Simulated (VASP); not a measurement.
# AlP: G0W0 quasiparticle levels with PBE

AlP:

```
Al P
1.0
     0.00000    2.73926    2.73926
     2.73926    0.00000    2.73926
     2.73926    2.73926    0.00000
Al P
1 1
Direct
  0.00000 0.00000 0.00000
  0.25000 0.25000 0.25000
```

* Program: VASP 6.6.1
* Task: G0W0 quasiparticle levels
* Functional: PBE
* Potentials or basis: VASP PAW PBE potentials, release 64 (Al_GW, P_GW)
* Cutoff: 500 eV
* k mesh: 4 × 4 × 4
* Occupations: gaussian, width 0.01 eV
* Spin: no spin polarisation
* Dipole correction: no
* GW scheme: G0W0
* GW iterations: 1
* Cutoff of the response function: 60
* Frequency points: 48
* Empty bands: 30
* Further INCAR settings: ALGO = EVGW0; EDIFF = 1e-08; NBANDS = 34

```json
{
  "Quasiparticle gap": "2.04 eV",
  "Least direct quasiparticle gap": "4.02 eV",
  "Band gap of the starting levels on the mesh": "1.58 eV",
  "Least direct gap of the starting levels on the mesh": "3.21 eV"
}
```

It took 39 s on 1 thread of AMD EPYC 9R45 (Zen 5), on a shared host, peak memory 0.34 GiB.

Caveat: the k points lie up to 0.50 Å⁻¹ apart; bands, screening cutoff and mesh are small and nothing is extrapolated, so the quasiparticle values aren't converged.
